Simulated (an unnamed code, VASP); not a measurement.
**One calculation of Al3GaN4, two programs**

```xyz
8
Lattice="4.7533 0.0000 0.0000 0.0000 4.7533 0.0000 0.0000 0.0000 4.7533" Properties=species:S:1:pos:R:3 pbc="T T T"
Al    2.3767    2.3767    0.0000
Al    2.3767    0.0000    2.3767
Al    0.0000    2.3767    2.3767
Ga    0.0000    0.0000    0.0000
N     3.5387    3.5387    1.2147
N     3.5387    1.2147    3.5387
N     1.2147    3.5387    3.5387
N     1.2147    1.2147    1.2147
```

Change from the starting cell: strain +0.080 along x and y, +0.080 along z, atoms carried along.

Alike in both runs: task single point; functional r2SCAN; k mesh 6 × 6 × 6; occupations gaussian, width 0.05 eV; no spin polarisation.

|  | VASP | unnamed code |
| --- | --- | --- |
| version | VASP 6.6.1 | unnamed code |
| potentials or method | VASP PAW PBE potentials, release 64 (Al, Ga_d, N) | scalar-relativistic, plane waves, PAW |
| plane-wave cutoff (eV) | 520 | 500 |
| valence electrons in the cell | 42 | 42 |

The unnamed code gave:

```
gap on the k mesh at the Fermi level (eV) : 2.25
least direct gap on the mesh (eV)         : 2.25
pressure (GPa)                            : -30.0
rms of the force components (eV/Å)        : 0.017
```

Task: What did VASP give for the same quantities?

Result: gap on the k mesh at the Fermi level (eV): 2.26; least direct gap on the mesh (eV): 2.26; pressure (GPa): -30.2; rms of the force components (eV/Å): 0.036.

VASP's potentials were made for PBE, not for r2SCAN. Atom by atom the forces differ by 0.019 eV/Å (rms over components). Both programs put the cell under strong tension, so it lies far from rest at this level.

Noted on VASP's run: the cell as given lies far from equilibrium.

Run times:

- unnamed code: 7.8 s of wall time on 2 threads of an Arm Neoverse V1, started by `dft run input.yaml --threads 2 --pin off --max-ram 5120MiB --backend cpu --events-out ev --progress --plain --runs-dir out`.

Each run was timed once on a shared host, so it is rough. A time includes anything else that the run computed. The unnamed code was a development build.
